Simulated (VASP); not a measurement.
Here is a VASP 6.6.1 calculation.

The input INCAR:

```
SYSTEM = Be7S
PREC = Accurate
ENCUT = 600
EDIFF = 1E-7
ISMEAR = 0
SIGMA = 0.2
LREAL = .False.
LASPH = .True.
NELM = 120
ALGO = Normal
ISIF = 3
LWAVE = .False.
LCHARG = .False.
GGA = PE
IBRION = 2
NSW = 36
EDIFFG = -0.08
GGA_COMPAT = .False.
NELMIN = 4
```

KPOINTS

```
Automatic mesh
0
Gamma
  4 4 4
  0 0 0
```

Contents of POSCAR:

```
Be7S
1.0
    5.0178631200      0.0000000000      0.0000000000
   -2.5089315600      4.3455969400      0.0000000000
    0.0000000000      0.0000000000      4.2182027500
Be S
7 1
Direct
    0.5004850000      0.0009700000      0.5000000000
    0.9990300000      0.4995150000      0.5000000000
    0.5004850000      0.4995150000      0.5000000000
    0.1673700100      0.8326299900      0.0000000000
    0.6652599700      0.8326299900      0.0000000000
    0.1673700100      0.3347400300      0.0000000000
    0.6666666700      0.3333333300      0.0000000000
    0.0000000000      0.0000000000      0.5000000000
```

Potentials or basis: VASP PAW PBE potentials, release 64 (Be, S).

Run with:

```sh
$ cat potpaw_PBE.64/Be/POTCAR potpaw_PBE.64/S/POTCAR > POTCAR
$ mpirun -np 1 vasp_std > vasp.out
```

Q: What does it give for the relaxed cell?

A: a = 4.476 Å, b = 4.476 Å, c = 4.325 Å, α = 90.00°, β = 90.00°, γ = 120.00°.

Q: Predict the band gap on the k mesh.

A: Zero (bands 10 and 11 overlap by 2.92 eV).

Q: What does it give for the space group after relaxing (to 0.1 Å)?

A: P-6m2 (No. 187).

Stress tensor (GPa, compression positive):
```
-0.48  0.00  0.00
 0.00 -0.48  0.00
 0.00  0.00  1.27
```

Caveat: the k points lie up to 0.41 Å⁻¹ apart in the final cell, too coarse for converged energies and pressures of a metal.

The PBE cell relaxation behind this (8 atoms in its input) took 2.4 min of wall time on one MPI rank of AMD EPYC (Zen 4). The host was shared, so the time is rough.
